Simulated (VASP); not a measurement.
Set up this calculation in VASP 6.6.1, as the native input.

* Task: single point
* Functional: PBE
* Potentials or basis: VASP PAW PBE potentials, release 64 (Mg, Ga_d, O)
* Cutoff: 600 eV
* k mesh: 3 × 3 × 3
* Occupations: gaussian, width 0.15 eV
* Spin: no spin polarisation
* Dipole correction: no
* Further INCAR settings: ALGO = Normal; EDIFF = 1e-06; NBANDS = 33

The structure of Mg2Ga2O3 lies in POSCAR:

```
Mg2Ga2O3
1.0
    2.7720319230      1.6004333784      3.6090468796
   -2.7720319230      1.6004333784      3.6090468796
    0.0000000000     -3.2008667524      3.6090468815
Mg Ga O
2 2 3
Direct
    0.0000000000      0.0000000000      0.0000000000
    0.5000000000      0.5000000000      0.5000000000
    0.2664219239      0.2664219239      0.2664219239
    0.7335780761      0.7335780761      0.7335780761
    0.0000000000      0.0000000000      0.5000000000
    0.5000000000      0.0000000000      0.0000000000
    0.0000000000      0.5000000000      0.0000000000
```

The cell was generated, and may not be a known phase.

The input as run:

INCAR

```
PREC = Accurate ; ENCUT = 600
EDIFF = 1E-6 ; ISMEAR = 0
SIGMA = 0.15 ; LREAL = F
LASPH = T ; NELM = 120
ALGO = Normal ; ISIF = 2
LWAVE = F ; LCHARG = F
GGA = PE ; NBANDS = 33
GGA_COMPAT = F
```

KPOINTS

```
regular mesh
0
Gamma
  3 3 3
```

Potentials or basis: VASP PAW PBE potentials, release 64 (Mg, Ga_d, O).

Run with:

```console
$ cat potpaw_PBE.64/Mg/POTCAR potpaw_PBE.64/Ga_d/POTCAR potpaw_PBE.64/O/POTCAR > POTCAR
$ mpirun -np 1 vasp_std > vasp.out
```

It gave:

The pressure is 0.0 GPa, the largest force is 0.120 eV/Å and the band gap on the k mesh is 1.60 eV.

Caveat: the k points lie up to 0.48 Å⁻¹ apart.

Wall time 32 s on 1 thread of Intel Xeon 8481C, on a shared host, peak memory 0.25 GiB.
